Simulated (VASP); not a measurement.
# Be (P6_3/mmc) in VASP: vibrations by perturbation theory with PBE

Aim: the vibrations by perturbation theory of Be with PBE.

Everything below comes from runs of VASP 6.6.1. Logs are shortened: lines on timing, memory, paths and dates and some standing lists are left out, and cuts for length are marked.

### 1 The cell of the first run

It takes space group P6_3/mmc (No. 194, hexagonal). Conventional cell: a = 2.264 Å, b = 2.264 Å, c = 3.563 Å, α = 90.00°, β = 90.00°, γ = 120.00°. Within 2.9 Å of Be (site symmetry -6m2) lie 12 Be at 2.21 to 2.26 Å.

### 2 Vibrations by perturbation theory, PBE

INCAR

```
ALGO = Normal
EDIFF = 1E-8
ENCUT = 520
GGA = PE
IBRION = 8
ISIF = 2
ISMEAR = -1
LASPH = T
LCHARG = T
LREAL = F
LWAVE = F
NELM = 100
NSW = 1
PREC = Accurate
SIGMA = 0.15
```

KPOINTS

```
k-points
0
Gamma
  30 30 16
```

POSCAR

```
Be
1.0
    2.2640122671      0.0000000000      0.0000000000
   -1.1320061335      1.9606921378      0.0000000000
    0.0000000000      0.0000000000      3.5634133102
Be
2
Direct
    0.3333333333      0.6666666667      0.7500000000
    0.6666666667      0.3333333333      0.2500000000
```

Potentials or basis: VASP PAW PBE potentials, release 64 (Be).

Command:

```sh
$ cat potpaw_PBE.64/Be/POTCAR > POTCAR
$ mpirun -np 1 vasp_std > vasp.out
```

OUTCAR:

```text
EDIFF = 1E-8
   ENCUT = 520
   GGA = PE
   IBRION = 8
   ISIF = 2
   ISMEAR = -1
   LASPH = T
   LREAL = F
   NELM = 100
   NSW = 1
   PREC = Accurate

 ion  position               nearest neighbor table
   1  0.333  0.667  0.750-   2 2.21   2 2.21   2 2.21   2 2.21   2 2.21   2 2.21
   2  0.667  0.333  0.250-   1 2.21   1 2.21   1 2.21   1 2.21   1 2.21   1 2.21

  LATTYP: Found a hexagonal cell.
 ALAT       =     2.2640122671
 C/A-ratio  =     1.5739372803

  Lattice vectors:

 A1 = (   2.2640122671,   0.0000000000,   0.0000000000)
 A2 = (  -1.1320061335,   1.9606921378,   0.0000000000)
 A3 = (   0.0000000000,   0.0000000000,   3.5634133102)

Analysis of symmetry for initial positions (statically):
=====================================================================
 Subroutine PRICEL returns:
 Original cell was already a primitive cell.

 Routine SETGRP: Setting up the symmetry group for a
 hexagonal supercell.

 Subroutine GETGRP returns: Found 24 space group operations
 (whereof 12 operations were pure point group operations)
 out of a pool of 24 trial point group operations.

The static configuration has the point symmetry D_3d.
 The point group associated with its full space group is D_6h.

Analysis of symmetry for dynamics (positions and initial velocities):
=====================================================================
 Subroutine PRICEL returns:
 Original cell was already a primitive cell.

 Routine SETGRP: Setting up the symmetry group for a
 hexagonal supercell.

 Subroutine GETGRP returns: Found 24 space group operations
 (whereof 12 operations were pure point group operations)
 out of a pool of 24 trial point group operations.

The dynamic configuration has the point symmetry D_3d.
 The point group associated with its full space group is D_6h.

 Subroutine INISYM returns: Found 24 space group operations
 (whereof 12 operations are pure point group operations),
 and found     1 'primitive' translations

----------------------------------------------------------------------------------------

                                     Primitive cell

  volume of cell :      15.8181

  direct lattice vectors                    reciprocal lattice vectors
     2.264012267  0.000000000  0.000000000     0.441693720  0.255011988  0.000000000
    -1.132006134  1.960692138  0.000000000     0.000000000  0.510023976  0.000000000
     0.000000000  0.000000000  3.563413310     0.000000000  0.000000000  0.280629810

  length of vectors
     2.264012267  2.264012267  3.563413310     0.510023976  0.510023976  0.280629810

  position of ions in fractional coordinates (direct lattice)
     0.333333333  0.666666667  0.750000000
     0.666666667  0.333333333  0.250000000

  ion indices of the primitive-cell ions
   primitive index   ion index
                 1           1
                 2           2

----------------------------------------------------------------------------------------

 KPOINTS: k-points

Automatic generation of k-mesh.
 Grid dimensions read from file:
 generate k-points for:   30   30   16

 Generating k-lattice:

  Cartesian coordinates                     Fractional coordinates (reciprocal lattice)
     0.014723124  0.008500400  0.000000000     0.033333333  0.000000000  0.000000000
     0.000000000  0.017000799  0.000000000     0.000000000  0.033333333  0.000000000
     0.000000000  0.000000000  0.017539363     0.000000000  0.000000000  0.062500000

  Length of vectors
     0.017000799  0.017000799  0.017539363

  Shift w.r.t. Gamma in fractional coordinates (k-lattice)
     0.000000000  0.000000000  0.000000000

[... 89 lines left out ...]

 number of electron       4.0000000 magnetization

 Free energy of the ion-electron system (eV)
  ---------------------------------------------------
  ext. energy  EPLUGINS =         0.00000000
  ---------------------------------------------------
  free energy    TOTEN  =        -7.53957011 eV

  energy without entropy =       -7.53021398  energy(sigma->0) =       -7.53489204

 E-fermi :   7.0565     XC(G=0): -10.6044

 val. band max:        7.0539910856   @ k =   0.2333   0.2000   0.0625
 cond. band min:       7.0800662464   @ k =   0.3000   0.1667   0.0000
 fundamental gap:      0.0260751608
 Fermi energy:         7.0564852548

 k-point     1 :       0.0000    0.0000    0.0000
  band No.  band energies     occupation
      1      -4.3273      2.00000
      2       2.5863      2.00000
      3       8.1403      0.00145
      4      23.0047      0.00000
      5      23.0047      0.00000
      6      25.8536      0.00000
[... 199 lines left out ...]
 k-point    24 :       0.2667    0.0333    0.0000
  band No.  band energies     occupation
      1      -1.9935      2.00000
      2       5.6168      1.99986
      3       8.1754      0.00115
      4      14.1422      0.00000
      5      17.8294      0.00000
      6      21.4665      0.00000

 [... further k-points ...]

------------------------ aborting loop because EDIFF is reached ----------------------------------------

  FORCE on cell =-STRESS in cart. coord.  units (eV):
  Direction    XX          YY          ZZ          XY          YZ          ZX
  --------------------------------------------------------------------------------------
  -------------------------------------------------------------------------------------
  Total        0.0145835      0.0145835      0.0185665      0.0000000      0.0000000      0.0000000
  in kB        1.4771282      1.4771282      1.8805532      0.0000000      0.0000000      0.0000000
  external PRESSURE =       1.6116032 kB  Pullay stress =       0.0000000 kB

 VOLUME and BASIS-vectors are now :
 -----------------------------------------------------------------------------
  energy-cutoff  :      520.00
  volume of cell :       15.82
      direct lattice vectors                 reciprocal lattice vectors
     2.264012267  0.000000000  0.000000000     0.441693720  0.255011988  0.000000000
    -1.132006134  1.960692138  0.000000000     0.000000000  0.510023976  0.000000000
     0.000000000  0.000000000  3.563413310     0.000000000  0.000000000  0.280629810

 POSITION                                       TOTAL-FORCE (eV/Angst)
 -----------------------------------------------------------------------------------
     -0.00000      1.30713      2.67256        -0.000000     -0.000000      0.000000
      1.13201      0.65356      0.89085         0.000000      0.000000      0.000000
 -----------------------------------------------------------------------------------
    total drift:                                0.000000     -0.000000      0.000000

  FREE ENERGIE OF THE ION-ELECTRON SYSTEM (eV)
  ---------------------------------------------------
  free  energy   TOTEN  =        -7.5395701060 eV

  energy  without entropy=       -7.5302139796  energy(sigma->0) =       -7.53489204

[... ionic steps 2 to 3 ...]

--------------------------------------- Ionic step        4  -------------------------------------------

------------------------ aborting loop because EDIFF is reached ----------------------------------------

[... ionic steps 5 to 5 ...]

--------------------------------------- Ionic step        6  -------------------------------------------

 Free energy of the ion-electron system (eV)
  ---------------------------------------------------
  ---------------------------------------------------
  free energy    TOTEN  =        -0.01478084 eV

  energy without entropy =       -0.01478084

------------------------ aborting loop because EDIFF is reached ----------------------------------------

 INTERNAL STRAIN TENSOR  FOR ION    1  DIRECTION 3   (eV/Angst):
 -----------------------------------------------------------------------------
     0.00500  0.00000 -0.00000
     0.00000  0.00500  0.00000
    -0.00000  0.00000 -0.01007

 INTERNAL STRAIN TENSOR FOR ION    2 for displacements in x,y,z  (eV/Angst):
          X           Y           Z          XY          YZ          ZX
  --------------------------------------------------------------------------------
  x     0.00000    -0.00000     0.00000     2.31134     0.00000     0.00000
  y     2.31134    -2.31134     0.00000    -0.00000     0.00000     0.00000
  z     0.00000    -0.00000    -0.00000     0.00000     0.00000    -0.00000

 SECOND DERIVATIVES (NOT SYMMETRIZED)
 ------------------------------------
               1X          1Y          1Z          2X          2Y          2Z
  1X    -3.619707   -0.000000    0.000000    3.619707    0.000000    0.000000
  1Y    -0.000000   -3.619707    0.000000    0.000000    3.619707    0.000000
  1Z     0.000000    0.000000   -8.006500   -0.000000    0.000000    8.006500
  2X     3.619707    0.000000    0.000000   -3.619707   -0.000000    0.000000
  2Y     0.000000    3.619707    0.000000   -0.000000   -3.619707    0.000000
  2Z    -0.000000    0.000000    8.006500    0.000000    0.000000   -8.006500

 Eigenvectors and eigenvalues of the dynamical matrix
 ----------------------------------------------------

   1 f  =   20.837825 THz   130.927918 2PiTHz  695.075038 cm-1    86.178283 meV
             X         Y         Z           dx          dy          dz
     -0.000000  1.307128  2.672560     0.000000    0.000000   -0.707107
      1.132006  0.653564  0.890853    -0.000000    0.000000    0.707107
[... 11 lines left out ...]
   4 f  =    0.000000 THz     0.000001 2PiTHz    0.000004 cm-1     0.000001 meV
             X         Y         Z           dx          dy          dz
     -0.000000  1.307128  2.672560    -0.084800   -0.310563    0.629571
      1.132006  0.653564  0.890853    -0.084800   -0.310563    0.629571

   5 f/i=    0.000000 THz     0.000001 2PiTHz    0.000005 cm-1     0.000001 meV
             X         Y         Z           dx          dy          dz
     -0.000000  1.307128  2.672560     0.673303    0.143491    0.161474
      1.132006  0.653564  0.890853     0.673303    0.143491    0.161474

   6 f/i=    0.000000 THz     0.000002 2PiTHz    0.000008 cm-1     0.000001 meV
             X         Y         Z           dx          dy          dz
     -0.000000  1.307128  2.672560    -0.198677    0.618838    0.278508
      1.132006  0.653564  0.890853    -0.198677    0.618838    0.278508

--------------------------------------------------------------------------------------------------------

 ELASTIC MODULI CONTR FROM IONIC RELAXATION (kBar)
 Direction    XX          YY          ZZ          XY          YZ          ZX
 --------------------------------------------------------------------------------
 XX        -149.4899    149.4899     -0.0000     -0.0000      0.0000     -0.0000
 YY         149.4899   -149.4899      0.0000     -0.0000      0.0000      0.0000
 ZZ          -0.0000      0.0000     -0.0000      0.0000      0.0000     -0.0000
 XY          -0.0000     -0.0000      0.0000   -149.4899      0.0000      0.0000
 YZ           0.0000      0.0000      0.0000      0.0000      0.0000      0.0000
 ZX          -0.0000      0.0000     -0.0000      0.0000      0.0000     -0.0000
 --------------------------------------------------------------------------------
```

Wall time 3.6 min (1 thread of Intel Xeon 6975P-C (Granite Rapids), shared host); peak memory 0.84 GiB.

What came out:

```yaml
Highest_phonon_frequency_at_Γ: 695 cm⁻¹
```

Phonon frequencies in cm⁻¹ (negative: imaginary):
| q point | frequencies |
| --- | --- |
| (0.000, 0.000, 0.000) | 0 0 0 467 467 695 |
